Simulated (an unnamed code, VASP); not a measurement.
**AlAs: VASP beside the unnamed code**

```
Al As
1.0
     4.05003    0.00000    0.00000
     0.00000    5.72761    0.00000
     0.00000    0.00000   25.12509
Al As
6 6
Direct
  0.50000 0.44016 0.31853
  0.00000 0.02102 0.37488
  0.50000 0.51687 0.46130
  0.00000 0.01687 0.53870
  0.50000 0.52102 0.62512
  0.00000 0.94014 0.68148
  0.00000 0.23766 0.28928
  0.50000 0.77003 0.38024
  0.00000 0.26430 0.45793
  0.50000 0.76430 0.54207
  0.00000 0.27000 0.61976
  0.50000 0.73764 0.71072
```

Alike in both runs: functional PBE; k mesh 7 × 5 × 1; occupations gaussian, width 0.05 eV; no spin polarisation.

The unnamed code relaxed the structure, and its values are those at the end. VASP's run is a single point on that final structure, the one shown.

```csv
,VASP,unnamed code
version,VASP 6.6.1,unnamed code
potentials or method,"VASP PAW PBE potentials, release 64 (Al, As)","scalar-relativistic, plane waves, PAW"
plane-wave cutoff (eV),520,420
valence electrons in the cell,48,108
```

VASP gave:

| Quantity | Value |
| --- | --- |
| gap on the k mesh at the Fermi level (eV) | 1.07 |
| least direct gap on the mesh (eV) | 1.62 |
| rms of the force components (eV/Å) | 0.007 |

Problem. Estimate the unnamed code's values.

Solution. gap on the k mesh at the Fermi level (eV): 1.08; least direct gap on the mesh (eV): 1.63; rms of the force components (eV/Å): 0.002.

VASP's potentials hold 48 valence electrons a cell and the unnamed code's 108, so a difference there can come from the potentials and not from the codes. The unnamed code's warnings: xc potential rough in thin density.

Run times:

|  | VASP | unnamed code |
| --- | --- | --- |
| wall time | not given | 9.6 min |
| run on | 1 core | 1 thread |
| processor | Intel Xeon Platinum 8375C (Ice Lake) | Intel Xeon at 2.5 GHz (Skylake/Cascade Lake) |
| launch command | `mpirun -np 1 vasp_std > vasp.out` | `dft run input.yaml --threads 1 --pin off --max-ram 2560MiB --backend cpu --events-out ev --progress --plain --runs-dir out` |

Each run was timed once on a host shared with other jobs, which can slow it. The unnamed code's time covers its whole relaxation, of 6 steps. The unnamed code was a development build.
